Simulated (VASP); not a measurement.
## CsCl: single point with PBEsol

Crystal: CsCl.

```
Cs Cl
1.0
     1.85726    4.64315    4.64315
     4.64315    1.85726    4.64315
     4.64315    4.64315    1.85726
Cs Cl
1 1
Direct
  0.00000 0.00000 0.00000
  0.50000 0.50000 0.50000
```

This cell differs from its parent crystal: ratio of the length along [111] to the lengths across it x 2.0, volume and fractional coordinates fixed.

```json
{
 "Program": "VASP 6.6.1",
 "Task": "single point",
 "Functional": "PBEsol",
 "Potentials or basis": "VASP PAW PBE potentials, release 64 (Cs_sv, Cl)",
 "Cutoff": "500 eV",
 "k mesh": "6 × 6 × 6",
 "Occupations": "gaussian, width 0.05 eV",
 "Spin": "no spin polarisation"
}
```

The pressure is -2.2 GPa and the band gap on the k mesh is 0.67 eV, direct.

Stress tensor (GPa, compression positive):
```
-2.22 -5.90 -5.90
-5.90 -2.22 -5.90
-5.90 -5.90 -2.22
```

Levels at points of the mesh, in eV from the valence-band top:
```csv
k point,band 5,band 6,band 7,band 8,band 9,band 10,band 11,band 12
"(0.00, 0.00, 0.00)",-9.20,-1.42,0.00,0.00,0.67,4.12,4.17,4.17
"(0.50, 0.00, 0.00)",-9.26,-1.59,-1.53,-0.34,1.53,3.93,5.91,6.52
"(0.50, 0.50, 0.00)",-9.28,-1.40,-1.18,-0.30,1.30,2.78,5.40,6.11
"(0.50, 0.50, 0.50)",-9.20,-1.95,-0.02,-0.02,1.23,4.24,4.24,5.28
```

Wall time 3.6 min on 1 thread of AMD EPYC 7R13 (shared host), peak memory 0.32 GiB.

Caveat: the PAW data sets were made with another functional, which shifts forces and pressure a little; spin-orbit coupling is left out, which moves the levels of the heavy elements. A k mesh can miss the band edges.
